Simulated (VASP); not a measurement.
A run of VASP 6.6.1 is set up as follows.

The input INCAR:

```
PREC = Accurate
ENCUT = 500
EDIFF = 1E-7
ISMEAR = -1
SIGMA = 0.1
LREAL = False
LASPH = True
NELM = 120
ALGO = Normal
ISIF = 3
LWAVE = False
LCHARG = False
GGA = PS
IBRION = 2
NSW = 60
EDIFFG = -0.005
GGA_COMPAT = False
NELMIN = 4
```

Contents of KPOINTS:

```
Automatic mesh
0
Gamma
  13 13 13
```

File POSCAR:

```
Y
1.0
    0.0000000000      2.5031427144      2.5031427144
    2.5031427144      0.0000000000      2.5031427144
    2.5031427144      2.5031427144      0.0000000000
Y
1
Direct
    0.0000000000      0.0000000000      0.0000000000
```

Potentials or basis: VASP PAW PBE potentials, release 64 (Y_sv).

Run with:

```sh
$ cat potpaw_PBE.64/Y_sv/POTCAR > POTCAR
$ mpirun -np 1 vasp_std > vasp.out
```

Task: What does it give for the relaxed volume?

Result: 30.83 Å³/atom.

Task: Estimate the space group after relaxing (to 0.1 Å).

Result: Fm-3m (No. 225).

Task: What does it give for the band gap on the k mesh?

Result: Zero (an odd number of electrons rules out a gap without spin polarisation).

Task: Estimate the relaxed cell.

Result: a = 3.520 Å, b = 3.520 Å, c = 3.520 Å, α = 60.00°, β = 60.00°, γ = 60.00°.

Final structure:
```cif
data_structure
_symmetry_space_group_name_H-M 'P 1'
_symmetry_Int_Tables_number 1
_cell_length_a 3.5197
_cell_length_b 3.5197
_cell_length_c 3.5197
_cell_angle_alpha 60.000
_cell_angle_beta 60.000
_cell_angle_gamma 60.000
_cell_volume 30.83
loop_
_atom_site_label
_atom_site_type_symbol
_atom_site_fract_x
_atom_site_fract_y
_atom_site_fract_z
_atom_site_occupancy
Y1 Y 0.00000 0.00000 0.00000 1
```

Caveat: the PAW data sets were made with another functional, which shifts forces and pressure a little.

The PBEsol cell relaxation behind this took 71 s on one MPI rank of Intel Xeon 8481C. The host was shared, so the time is rough.
